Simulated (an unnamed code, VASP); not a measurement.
**CdSnO2: VASP beside the unnamed code**

INCAR

```
  PREC = Accurate
  ENCUT = 520
  EDIFF = 1E-6
  ISMEAR = 0
  SIGMA = 0.1
  LREAL = False
  LASPH = True
  NELM = 80
  ALGO = Normal
  ISIF = 2
  LWAVE = False
  LCHARG = False
  GGA = PE
  NBANDS = 27
```

Contents of KPOINTS:

```
regular mesh
0
Gamma
  6 6 4
```

File POSCAR:

```
CdSnO2
1.0
    2.9313427200      0.0000000000      0.0000000000
   -1.4656713600      2.5386172600      0.0000000000
    0.0000000000      0.0000000000      4.8258868600
Cd Sn O
1 1 2
Direct
    0.0000000000      0.0000000000      0.5000000000
    0.0000000000      0.0000000000      0.0000000000
    0.3333333300      0.6666666700      0.7672729800
    0.6666666700      0.3333333300      0.2327270200
```

Input for the unnamed code:

```yaml
crystal:
  lattice:
    - [2.93134272, 0.0, 0.0]
    - [-1.46567136, 2.53861726, 0.0]
    - [0.0, 0.0, 4.82588686]
  atoms:
    - { symbol: Cd, position: [0.0, 0.0, 0.5] }
    - { symbol: Sn, position: [0.0, 0.0, 0.0] }
    - { symbol: O, position: [0.33333333, 0.66666667, 0.76727298] }
    - { symbol: O, position: [0.66666667, 0.33333333, 0.23272702] }
basis:
  ecutwfc: 420
kpoints:
  mp_grid: { grid: [6, 6, 4] }
hamiltonian:
  xc: pbe
scf:
  occupations: { method: gaussian, width: 0.1 }
  lower_state_search: "off"
output:
  forces: true
  stress: true
  eigenvalues: true
```

Alike in both runs: task single point; functional PBE; k mesh 6 × 6 × 4; occupations gaussian, width 0.1 eV; no spin polarisation.

|  | VASP | unnamed code |
| --- | --- | --- |
| version | VASP 6.6.1 | unnamed code |
| potentials or method | VASP PAW PBE potentials, release 64 (Cd, Sn_d, O) | scalar-relativistic, plane waves, PAW |
| plane-wave cutoff (eV) | 520 | 420 |
| valence electrons in the cell | 38 | 46 |

|  | VASP | unnamed code | unnamed code less VASP |
| --- | --- | --- | --- |
| gap on the k mesh at the Fermi level (eV) | none | none | - |
| rms of the force components (eV/Å) | 0.322 | 0.393 | +0.0712 |

Atom by atom the forces differ by 0.071 eV/Å (rms over components). A gap of «none» marks a metal or a gap that the smearing closes. With one functional, cell and mesh, what is left measures potentials, basis and numerics. VASP's potentials hold 38 valence electrons a cell and the unnamed code's 46, so a difference there can come from the potentials and not from the codes.

The k mesh is coarse, so the values compare programs but aren't converged.

Cost of the runs:

- unnamed code: 0.97 s of wall time on 1 thread of an Intel Xeon 6975P-C (Granite Rapids), started by `dft run input.yaml --threads 1 --pin off --max-ram 2048MiB --backend cpu --events-out ev --progress --plain --runs-dir out`.

Each time is that of a single run on a host shared with other jobs, which can slow it. A time includes anything else that the run computed. The unnamed code was a development build. These times show the scale of the cost.
